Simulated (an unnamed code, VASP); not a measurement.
## Co3Si: VASP beside the unnamed code

```
CELL_PARAMETERS angstrom
4.88913 0.00000 0.00000
-2.44457 4.23411 0.00000
0.00000 0.00000 3.90407
ATOMIC_POSITIONS crystal
Co 0.16642 0.33284 0.75000
Co 0.66716 0.83358 0.75000
Co 0.16642 0.83358 0.75000
Co 0.83358 0.66716 0.25000
Co 0.33284 0.16642 0.25000
Co 0.83358 0.16642 0.25000
Si 0.66667 0.33333 0.67316
Si 0.33333 0.66667 0.17316
```

Change from the starting cell: all Si atoms moved -0.300 Å, as atom 7 along Cartesian [0 0 1].

Alike in both runs: task single point; functional PBEsol; k mesh 12 × 12 × 10; occupations gaussian, width 0.15 eV; no spin polarisation.

|  | VASP | unnamed code |
| --- | --- | --- |
| version | VASP 6.6.1 | unnamed code |
| potentials or method | VASP PAW PBE potentials, release 64 (Co, Si) | scalar-relativistic, plane waves, PAW |
| plane-wave cutoff (eV) | 520 | 420 |
| valence electrons in the cell | 62 | 110 |

|  | VASP | unnamed code | unnamed code less VASP |
| --- | --- | --- | --- |
| gap on the k mesh at the Fermi level (eV) | none | none | - |
| pressure (GPa) | 6.7 | 6.9 | +0.20 |
| traceless stress, the component that is largest in VASP (GPa) | 5.44 | 5.40 | -0.034 |
| rms of the force components (eV/Å) | 1.305 | 1.280 | -0.0253 |

VASP's potentials were made for PBE, not for PBEsol. Atom by atom the forces differ by 0.030 eV/Å (rms over components). A gap of «none» marks a metal or a gap that the smearing closes. VASP's potentials hold 62 valence electrons a cell and the unnamed code's 110, so a difference there can come from the potentials and not from the codes.

Cost of the runs:

|  | VASP | unnamed code |
| --- | --- | --- |
| wall time | not given | 9.8 s |
| run on | 1 core | 2 threads |
| processor | Intel Xeon 6975P-C (Granite Rapids) | AMD EPYC 9R45 (Zen 5) |
| launch command | `mpirun -np 1 vasp_std > vasp.out` | `dft run input.yaml --threads 2 --pin off --max-ram 5120MiB --backend cpu --events-out ev --progress --plain --runs-dir out` |

Each run was timed once on a shared host, so it is rough. A run may also have computed things that aren't shown. The unnamed code was a development build. These times show the scale of the cost.
